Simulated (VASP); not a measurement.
Write the native input for VASP 6.6.1 that does the following.

```
Task                   : single point
Functional             : PBE
Potentials or basis    : VASP PAW PBE potentials, release 64 (Rb_sv, Sn_d)
Cutoff                 : 520 eV
k mesh                 : 5 × 5 × 5
Occupations            : gaussian, width 0.1 eV
Spin                   : no spin polarisation
Dipole correction      : no
Further INCAR settings : ALGO = Normal; EDIFF = 1e-07; NBANDS = 28
```

The structure of Rb3Sn lies in POSCAR:

```
Rb3Sn
1.0
    0.0000000000      4.6585840000      4.6585840000
    4.6585840000      0.0000000000      4.6585840000
    4.6585840000      4.6585840000      0.0000000000
Rb Sn
3 1
Direct
    0.2510732875      0.2489267125      0.2510732875
    0.7500000000      0.7500000000      0.7500000000
    0.5000000000      0.5000000000      0.5000000000
    0.0000000000      0.0000000000      0.0000000000
```

One way to write it, as run:

INCAR

```
PREC = Accurate ; ENCUT = 520
EDIFF = 1E-7 ; ISMEAR = 0
SIGMA = 0.1 ; LREAL = False
LASPH = True ; NELM = 100
ALGO = Normal ; ISIF = 2
LWAVE = False ; LCHARG = False
GGA = PE ; NBANDS = 28
```

KPOINTS

```
Automatic mesh
0
Gamma
  5 5 5
```

Potentials or basis: VASP PAW PBE potentials, release 64 (Rb_sv, Sn_d).

Command:

```console
$ cat potpaw_PBE.64/Rb_sv/POTCAR potpaw_PBE.64/Sn_d/POTCAR > POTCAR
$ mpirun -np 1 vasp_std > vasp.out
```

It gave:

The pressure is 0.0 GPa. The largest force is 0.010 eV/Å. The band gap on the k mesh is zero (an odd number of electrons rules out a gap without spin polarisation).

Caveat: spin-orbit coupling is left out, which moves the levels of the heavy elements.

It took 2.2 min on 1 thread of Intel(R) Xeon(R) Platinum 8488C (Sapphire Rapids), with other jobs on the host, peak memory 0.42 GiB.
